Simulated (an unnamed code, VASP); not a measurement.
## One calculation of MgO, two programs

```
Mg O
1.0
     0.00000    2.12701    2.12701
     2.12701    0.00000    2.12701
     2.12701    2.12701    0.00000
Mg O
1 1
Direct
  0.00000 0.00000 0.00000
  0.50000 0.50000 0.50000
```

Alike in both runs: functional PBE; k mesh 10 × 10 × 10; occupations gaussian, width 0.02 eV; no spin polarisation.

The unnamed code relaxed the structure, and its values are those at the end. VASP's run is a single point on that final structure, the one shown.

```csv
,VASP,unnamed code
version,VASP 6.6.1,unnamed code
potentials or method,"VASP PAW PBE potentials, release 64 (Mg_sv, O)","scalar-relativistic, plane waves, PAW"
plane-wave cutoff (eV),840,600
valence electrons in the cell,16,16
```

|  | VASP | unnamed code | unnamed code less VASP |
| --- | --- | --- | --- |
| gap on the k mesh at the Fermi level (eV) | 4.46 | 4.46 | +0.004 |
| least direct gap on the mesh (eV) | 4.46 | 4.46 | +0.004 |
| pressure (GPa) | 0.0 | 0.0 | -0.02 |

The functional is the same, so the differences come from potentials, cutoffs and numerics.

Run times:

|  | unnamed code | VASP |
| --- | --- | --- |
| wall time | 5.6 s | not given |
| run on | 1 thread | 1 core |
| processor | Arm Neoverse V2 | AMD EPYC 7R13 (Zen 3) |
| launch command | `dft run input.yaml --threads 1 --pin off --max-ram 3072MiB --backend cpu --events-out ev --progress --plain --runs-dir out` | `mpirun -np 1 vasp_std > vasp.out` |

Each run was timed once on a shared host, so it is rough. The unnamed code's time covers its whole relaxation, of 5 steps. The unnamed code was a development build.
